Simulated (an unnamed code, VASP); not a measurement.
One calculation of Ta, two programs

INCAR

```
  PREC = Accurate
  ENCUT = 520
  EDIFF = 1E-7
  ISMEAR = 0
  SIGMA = 0.1
  LREAL = F
  LASPH = T
  NELM = 100
  ALGO = Normal
  ISIF = 2
  LWAVE = F
  LCHARG = F
  LDIPOL = T
  IDIPOL = 3
  DIPOL = 0.5 0.5 0.500
  GGA = PS
  NBANDS = 90
  KPAR = 4
```

KPOINTS

```
regular mesh
0
Gamma
  11 5 1
```

Contents of POSCAR:

```
Ta
1.0
    3.2804826227      0.0000000000      0.0000000000
    0.0000000000      7.3353821434      0.0000000000
    0.0000000000      0.0000000000     24.5359967864
Ta
14
Direct
    0.5000000000      0.7000000000      0.3056733364
    0.0000000000      0.4000000000      0.3355697462
    0.5000000000      0.1000000000      0.3654661560
    0.0000000000      0.8000000000      0.3953625658
    0.5000000000      0.5000000000      0.4252589755
    0.0000000000      0.2000000000      0.4551553853
    0.5000000000      0.9000000000      0.4850517951
    0.0000000000      0.6000000000      0.5149482049
    0.5000000000      0.3000000000      0.5448446147
    0.0000000000      0.0000000000      0.5747410245
    0.5000000000      0.7000000000      0.6046374342
    0.0000000000      0.4000000000      0.6345338440
    0.5000000000      0.1000000000      0.6644302538
    0.0000000000      0.8000000000      0.6943266636
```

Input for the unnamed code:

```yaml
crystal:
  lattice:
    - [3.280482623, 0.0, 0.0]
    - [0.0, 7.335382144, 0.0]
    - [0.0, 0.0, 24.5359967872]
  atoms:
    - { symbol: Ta, position: [0.5, 0.7, 0.3056733364] }
    - { symbol: Ta, position: [0.0, 0.4, 0.3355697462] }
    - { symbol: Ta, position: [0.5, 0.1, 0.365466156] }
    - { symbol: Ta, position: [0.0, 0.8, 0.3953625658] }
    - { symbol: Ta, position: [0.5, 0.5, 0.4252589755] }
    - { symbol: Ta, position: [0.0, 0.2, 0.4551553853] }
    - { symbol: Ta, position: [0.5, 0.9, 0.4850517951] }
    - { symbol: Ta, position: [0.0, 0.6, 0.5149482049] }
    - { symbol: Ta, position: [0.5, 0.3, 0.5448446147] }
    - { symbol: Ta, position: [0.0, 0.0, 0.5747410245] }
    - { symbol: Ta, position: [0.5, 0.7, 0.6046374342] }
    - { symbol: Ta, position: [0.0, 0.4, 0.634533844] }
    - { symbol: Ta, position: [0.5, 0.1, 0.6644302538] }
    - { symbol: Ta, position: [0.0, 0.8, 0.6943266636] }
basis:
  ecutwfc: 420
kpoints:
  mp_grid: { grid: [11, 5, 1] }
hamiltonian:
  xc: pbesol
scf:
  occupations: { method: gaussian, width: 0.1 }
output:
  forces: true
  eigenvalues: true
efield:
  axis: 3
  dipole_correction: true
  ramp_width: 0.04
```

Alike in both runs: task single point; functional PBEsol; k mesh 11 × 5 × 1; occupations gaussian, width 0.1 eV; no spin polarisation.

|  | VASP | unnamed code |
| --- | --- | --- |
| version | VASP 6.6.1 | unnamed code |
| potentials or method | VASP PAW PBE potentials, release 64 (Ta_pv) | scalar-relativistic, plane waves, PAW |
| plane-wave cutoff (eV) | 520 | 420 |
| valence electrons in the cell | 154 | 182 |

```tsv
	VASP	unnamed code	unnamed code less VASP
gap on the k mesh at the Fermi level (eV)	none	none	-
rms of the force components (eV/Å)	0.558	0.558	-0.0007
```

VASP's potentials were made for PBE, not for PBEsol. Atom by atom the forces differ by 0.003 eV/Å (rms over components). A gap of «none» marks a metal or a gap that the smearing closes. VASP's potentials hold 154 valence electrons a cell and the unnamed code's 182, so a difference there can come from the potentials and not from the codes.

Spin-orbit coupling is off throughout.

Run times:

|  | unnamed code | VASP |
| --- | --- | --- |
| wall time | 14 s | not given |
| run on | 8 threads | 4 cores (one MPI rank each) |
| processor | AMD EPYC 7B13 (Zen 3) | AMD EPYC 7R13 (Zen 3) |
| launch command | `dft run input.yaml --threads 8 --pin off --max-ram 15360MiB --backend cpu --events-out ev --progress --plain --runs-dir out` | `mpirun -np 4 vasp_std > vasp.out` |

Each time is that of a single run on a host shared with other jobs, which can slow it. A time includes anything else that the run computed. The unnamed code was a development build.
